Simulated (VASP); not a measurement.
# AlNi (Pm-3m) in VASP: further runs

Runs on AlNi. Level: PBEsol. Tasks: single point.

Everything below comes from runs of VASP 6.6.1. Logs are shortened: lines on timing, memory, paths and dates and some standing lists are left out, and cuts for length are marked.

### Step 1. The cell of the first run

It takes space group Pm-3m (No. 221, cubic). The conventional cell has a = 2.852 Å, b = 2.852 Å, c = 2.852 Å, α = 90.00°, β = 90.00°, γ = 90.00°. Within 3.3 Å of Al (site symmetry m-3m) lie 8 Ni at 2.47 Å and 6 Al at 2.85 Å. Within 3.3 Å of Ni (site symmetry m-3m) lie 8 Al at 2.47 Å and 6 Ni at 2.85 Å.

### Step 2. Single point, PBEsol, collinear spin, ferromagnetic start

INCAR reads:

```
PREC     = Accurate       # precision mode
ENCUT    = 600            # plane-wave cutoff, eV
EDIFF    = 1E-6           # SCF threshold, eV
ISMEAR   = 1              # smearing method
SIGMA    = 0.1            # smearing width, eV
LREAL    = False          # projectors in reciprocal space
LASPH    = True           # aspherical terms in the spheres
NELM     = 200            # most SCF steps
ALGO     = Normal         # electronic algorithm
ISIF     = 2              # what is computed and relaxed
LWAVE    = False          # write WAVECAR
LCHARG   = True           # write CHGCAR
ISPIN    = 2              # spin polarisation
MAGMOM   = 0 2            # initial moments
LORBIT   = 11             # projections on sites
LMAXMIX  = 4              # l up to which the mixer works
GGA      = PS             # functional
LELF     = True           # ELF
LVHAR    = True         
NBANDS   = 18             # bands
GGA_COMPAT= False
```

KPOINTS reads:

```
regular mesh
0
Gamma
  8 8 8
```

POSCAR reads:

```
AlNi
1.0
    2.8518970001      0.0000000000      0.0000000000
    0.0000000000      2.8518970001      0.0000000000
    0.0000000000      0.0000000000      2.8518970001
Al Ni
1 1
Direct
    0.0000000000      0.0000000000      0.0000000000
    0.5000000000      0.5000000000      0.5000000000
```

Potentials or basis: VASP PAW PBE potentials, release 64 (Al, Ni).

On the command line:

```
cat potpaw_PBE.64/Al/POTCAR potpaw_PBE.64/Ni/POTCAR > POTCAR
mpirun -np 1 vasp_std > vasp.out
```

OUTCAR:

```text
PREC = Accurate
   ENCUT = 600
   EDIFF = 1E-6
   ISMEAR = 1
   LREAL = False
   LASPH = True
   NELM = 200
   ISIF = 2
   ISPIN = 2
   LORBIT = 11
   GGA = PS

 ion  position               nearest neighbor table
   1  0.000  0.000  0.000-   2 2.47   2 2.47   2 2.47   2 2.47   2 2.47   2 2.47   2 2.47   2 2.47

   2  0.500  0.500  0.500-   1 2.47   1 2.47   1 2.47   1 2.47   1 2.47   1 2.47   1 2.47   1 2.47

  LATTYP: Found a simple cubic cell.
 ALAT       =     2.8518970001

  Lattice vectors:

 A1 = (   2.8518970001,   0.0000000000,   0.0000000000)
 A2 = (   0.0000000000,   2.8518970001,   0.0000000000)
 A3 = (   0.0000000000,   0.0000000000,   2.8518970001)

Analysis of symmetry for initial positions (statically):
=====================================================================
 Subroutine PRICEL returns:
 Original cell was already a primitive cell.

 Routine SETGRP: Setting up the symmetry group for a
 simple cubic supercell.

 Subroutine GETGRP returns: Found 48 space group operations
 (whereof 48 operations were pure point group operations)
 out of a pool of 48 trial point group operations.

The static configuration has the point symmetry O_h .

Analysis of symmetry for dynamics (positions and initial velocities):
=====================================================================
 Subroutine PRICEL returns:
 Original cell was already a primitive cell.

 Routine SETGRP: Setting up the symmetry group for a
 simple cubic supercell.

 Subroutine GETGRP returns: Found 48 space group operations
 (whereof 48 operations were pure point group operations)
 out of a pool of 48 trial point group operations.

The dynamic configuration has the point symmetry O_h .

Analysis of structural, dynamic, and magnetic symmetry:
=====================================================================
 Subroutine PRICEL returns:
 Original cell was already a primitive cell.

 Routine SETGRP: Setting up the symmetry group for a
 simple cubic supercell.

 Subroutine GETGRP returns: Found 48 space group operations
 (whereof 48 operations were pure point group operations)
 out of a pool of 48 trial point group operations.

The overall configuration has the point symmetry O_h .

 Subroutine INISYM returns: Found 48 space group operations
 (whereof 48 operations are pure point group operations),
 and found     1 'primitive' translations

----------------------------------------------------------------------------------------

                                     Primitive cell

  volume of cell :      23.1954

  direct lattice vectors                    reciprocal lattice vectors
     2.851897000  0.000000000  0.000000000     0.350643800  0.000000000  0.000000000
     0.000000000  2.851897000  0.000000000     0.000000000  0.350643800  0.000000000
     0.000000000  0.000000000  2.851897000     0.000000000  0.000000000  0.350643800

  length of vectors
     2.851897000  2.851897000  2.851897000     0.350643800  0.350643800  0.350643800

  position of ions in fractional coordinates (direct lattice)
     0.000000000  0.000000000  0.000000000
     0.500000000  0.500000000  0.500000000

  ion indices of the primitive-cell ions
   primitive index   ion index
                 1           1
                 2           2

----------------------------------------------------------------------------------------

 KPOINTS: regular mesh

Automatic generation of k-mesh.
 Grid dimensions read from file:
 generate k-points for:    8    8    8

 Generating k-lattice:

  Cartesian coordinates                     Fractional coordinates (reciprocal lattice)
     0.043830475  0.000000000  0.000000000     0.125000000  0.000000000  0.000000000
     0.000000000  0.043830475  0.000000000     0.000000000  0.125000000  0.000000000
     0.000000000  0.000000000  0.043830475     0.000000000  0.000000000  0.125000000

  Length of vectors
     0.043830475  0.043830475  0.043830475

  Shift w.r.t. Gamma in fractional coordinates (k-lattice)
     0.000000000  0.000000000  0.000000000

 Subroutine IBZKPT returns following result:
 ===========================================

 Found     35 irreducible k-points:

 Following reciprocal coordinates:
            Coordinates               Weight
  0.000000  0.000000  0.000000      1.000000
  0.125000  0.000000  0.000000      6.000000
  0.250000  0.000000  0.000000      6.000000
  0.375000  0.000000  0.000000      6.000000
  0.500000  0.000000  0.000000      3.000000
  0.125000  0.125000  0.000000     12.000000
[... 16 lines left out ...]
  0.375000  0.375000  0.125000     24.000000
  0.500000  0.375000  0.125000     24.000000
 [... further k-points ...]
   k-points           NKPTS =     35   k-points in BZ     NKDIM =     35   number of bands    NBANDS=     18
   number of dos      NEDOS =    301   number of ions     NIONS =      2
   total plane-waves  NPLWV =  13824
   dimension x,y,z NGX =    24 NGY =   24 NGZ =   24
   dimension x,y,z NGXF=    48 NGYF=   48 NGZF=   48
   ions per type =               1   1
   NGX,Y,Z   is equivalent  to a cutoff of  13.99, 13.99, 13.99 a.u.
   NGXF,Y,Z  is equivalent  to a cutoff of  27.98, 27.98, 27.98 a.u.
 SYSTEM =  unknown system
   PREC   = accura    normal or accurate (medium, high low for compatibility)
   ISTART =      0    job   : 0-new  1-cont  2-samecut
   ICHARG =      2    charge: 1-file 2-atom 10-const
   ISPIN  =      2    spin polarized calculation?
   LNONCOLLINEAR =      F non collinear calculations
   LSORBIT =      F    spin-orbit coupling
   LASPH  =      T    aspherical Exc in radial PAW
   ENCUT  =  600.0 eV  44.10 Ry    6.64 a.u.   5.70  5.70  5.70*2*pi/ulx,y,z
   NELM   =    200;   NELMIN=  2; NELMDL= -5     # of ELM steps
   EDIFF  = 0.1E-05   stopping-criterion for ELM
   LREAL  =      F    real-space projection
   EDIFFG = 0.1E-04   stopping-criterion for IOM
   NSW    =      0    number of steps for IOM
   IBRION =     -1    ionic relax: 0-MD 1-quasi-New 2-CG
   NFREE  =      0    steps in history (QN), initial steepest desc. (CG)
   ISIF   =      2    stress and relaxation
   ISYM   =      2    0-nonsym 1-usesym 2-fastsym
   POTIM  = 0.5000    time-step for ionic-motion
   TEBEG  =    0.0;   TEEND  =   0.0 temperature during run
   PSTRESS=    0.0 pullay stress
   NELECT =      13.0000    total number of electrons
   NUPDOWN=      -1.0000    fix difference up-down
   EMIN   =  10.00;   EMAX   =-10.00  energy-range for DOS
   EFERMI =   0.00;   METHOD = LEGACY
   ISMEAR =     1;   SIGMA  =   0.10  broadening in eV -4-tet -1-fermi 0-gaus
   EFERMI_NEDOS =   21; number of points for ismear=-14 and -15
   IALGO  =     38    algorithm
   IMIX   =      4    mixing-type and parameters
     AMIX     =   0.40;   BMIX     =  1.00
     AMIX_MAG =   1.60;   BMIX_MAG =  1.00
  volume/ion in A,a.u.               =      11.60        78.27
  Fermi-wavevector in a.u.,A,eV,Ry     =   1.349757  2.550670 24.787676  1.821843
  Thomas-Fermi vector in A             =   2.477317
   LORBIT       =     11    0 simple, 1 ext, 2 COOP (PROOUT), +10 PAW based schemes
   GGA     = PS    functional components
   LHFCALC =     F    Hartree Fock is set to
   AEXX    =    0.0000 exact exchange contribution
   IVDW    =     0    specifies the selected vdW correction
   LEPSILON=     F    determine dielectric tensor
   LRPA    =     F    only Hartree local field effects (RPA)
 spin polarized calculation
 Methfessel and Paxton  Order N= 1 SIGMA  =   0.10
  energy-cutoff  :      600.00
  volume of cell :       23.20
 maximum number of plane-waves:       804
 NGX is ok and might be reduce to    24

 number of electron      13.0000005 magnetization      -0.0048841

 number of electron      13.0000005 magnetization       0.0006045

 Free energy of the ion-electron system (eV)
  ---------------------------------------------------
  ext. energy  EPLUGINS =         0.00000000
  ---------------------------------------------------
  free energy    TOTEN  =       -11.57821940 eV

  energy without entropy =      -11.57812005  energy(sigma->0) =      -11.57818628

 E-fermi :  10.2400     XC(G=0): -12.3145

 val. band max:       10.1190588036   @ k =   0.3750   0.3750   0.1250
 cond. band min:      10.2789633259   @ k =   0.3750   0.2500   0.1250
 fundamental gap:      0.1599045223
 Fermi energy:        10.2400009471

 spin component 1

 k-point     1 :       0.0000    0.0000    0.0000
  band No.  band energies     occupation
      1      -1.0517      1.00000
      2       6.9159      1.00000
      3       6.9159      1.00000
      4       8.6955      1.00000
      5       8.6955      1.00000
      6       8.6955      1.00000
[... 10 lines left out ...]
     17      33.9714      0.00000
     18      33.9714      0.00000
[... 463 lines left out ...]
 k-point    24 :       0.5000    0.3750    0.1250
  band No.  band energies     occupation
      1       4.6963      1.00000
      2       5.8973      1.00000
      3       7.0758      1.00000
      4       7.5939      1.00000
      5       8.3969      1.00000
      6       8.6647      1.00000
[... 10 lines left out ...]
     17      34.6712      0.00000
     18      37.6060      0.00000

 [... further k-points ...]

 spin component 2

 k-point     1 :       0.0000    0.0000    0.0000
  band No.  band energies     occupation
      1      -1.0520      1.00000
      2       6.9178      1.00000
      3       6.9178      1.00000
      4       8.6962      1.00000
      5       8.6962      1.00000
      6       8.6962      1.00000
[... 10 lines left out ...]
     17      33.9711      0.00000
     18      33.9711      0.00000
[... 463 lines left out ...]
 k-point    24 :       0.5000    0.3750    0.1250
  band No.  band energies     occupation
      1       4.6962      1.00000
      2       5.8975      1.00000
      3       7.0760      1.00000
      4       7.5952      1.00000
      5       8.3980      1.00000
      6       8.6651      1.00000
[... 10 lines left out ...]
     17      34.6709      0.00000
     18      37.6061      0.00000

 [... further k-points ...]

------------------------ aborting loop because EDIFF is reached ----------------------------------------

  FORCE on cell =-STRESS in cart. coord.  units (eV):
  Direction    XX          YY          ZZ          XY          YZ          ZX
  --------------------------------------------------------------------------------------
  -------------------------------------------------------------------------------------
  Total        0.3686776      0.3686776      0.3686776     -0.0000000     -0.0000000     -0.0000000
  in kB       25.4657106     25.4657106     25.4657106     -0.0000000     -0.0000000     -0.0000000
  external PRESSURE =      25.4657106 kB  Pullay stress =       0.0000000 kB

 VOLUME and BASIS-vectors are now :
 -----------------------------------------------------------------------------
  energy-cutoff  :      600.00
  volume of cell :       23.20
      direct lattice vectors                 reciprocal lattice vectors
     2.851897000  0.000000000  0.000000000     0.350643800  0.000000000  0.000000000
     0.000000000  2.851897000  0.000000000     0.000000000  0.350643800  0.000000000
     0.000000000  0.000000000  2.851897000     0.000000000  0.000000000  0.350643800

 POSITION                                       TOTAL-FORCE (eV/Angst)
 -----------------------------------------------------------------------------------
      0.00000      0.00000      0.00000         0.000000      0.000000      0.000000
      1.42595      1.42595      1.42595         0.000000      0.000000      0.000000
 -----------------------------------------------------------------------------------
    total drift:                                0.000000      0.000000     -0.000000

  FREE ENERGIE OF THE ION-ELECTRON SYSTEM (eV)
  ---------------------------------------------------
  free  energy   TOTEN  =       -11.5782194034 eV

  energy  without entropy=      -11.5781200463  energy(sigma->0) =      -11.57818628

 total charge

# of ion       s       p       d       tot
------------------------------------------
    1        0.386   0.428   0.000   0.814
    2        0.491   0.546   8.495   9.531
--------------------------------------------------
tot          0.876   0.974   8.495  10.346

 magnetization (x)

# of ion       s       p       d       tot
------------------------------------------
    1        0.000   0.000   0.000   0.000
    2        0.000   0.000   0.001   0.001
--------------------------------------------------
tot          0.000   0.000   0.001   0.001
```

It took 20 s on 1 thread of Intel Xeon 8481C, shared host; peak memory 0.17 GiB.

What came out:

| Item | Value |
| --- | --- |
| Free energy | -11.5782 eV |
| Pressure | 2.5 GPa |
| Net moment | 0.00 μB per cell |
| Valence electrons inside the program's atomic spheres | Al 0.81; Ni 9.53 |

Caveat: the moments typed at the start vanished in this run; the PAW data sets were made with another functional, which shifts forces and pressure a little.

(Continued in part 2 of 2.)
